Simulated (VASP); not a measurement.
Input of a VASP 6.6.1 run:

File INCAR:

```
SYSTEM = MgSe
PREC = Accurate
ENCUT = 600
EDIFF = 1E-6
ISMEAR = 0
SIGMA = 0.02
LREAL = .False.
LASPH = .True.
NELM = 120
ALGO = Normal
ISIF = 2
LWAVE = .False.
LCHARG = .False.
GGA = PS
NBANDS = 11
GGA_COMPAT = .False.
```

The input KPOINTS:

```
Automatic mesh
0
Gamma
  6 6 6
  0 0 0
```

File POSCAR:

```
MgSe
1.0
    0.0185538229      2.9797439580      2.9611901351
    2.9797439580      0.0185538229      2.9611901351
    2.9982977809      2.9982977809      0.0000000000
Mg Se
1 1
Direct
    0.0012064341      0.0012064341     -0.0012064341
    0.2487935659      0.2487935659      0.2512064341
```

Potentials or basis: VASP PAW PBE potentials, release 64 (Mg, Se).

The run is started by

```bash
$ cat potpaw_PBE.64/Mg/POTCAR potpaw_PBE.64/Se/POTCAR > POTCAR
$ mpirun -np 1 vasp_std > vasp.out
```

Task: Estimate the band gap on the k mesh.

Result: 2.47 eV.

Task: What does it give for the pressure?

Result: -0.2 GPa.

Stress tensor (GPa, compression positive):
```
-0.27 -0.28  0.00
-0.28 -0.27  0.00
 0.00  0.00 -0.17
```

Caveat: the cell differs from its parent crystal (strained cell); the PAW data sets were made with another functional, which shifts forces and pressure a little.

The PBEsol single point behind this (2 atoms in its input) took 35 s on one MPI rank of Intel Xeon 8259CL. The host was shared with other jobs.
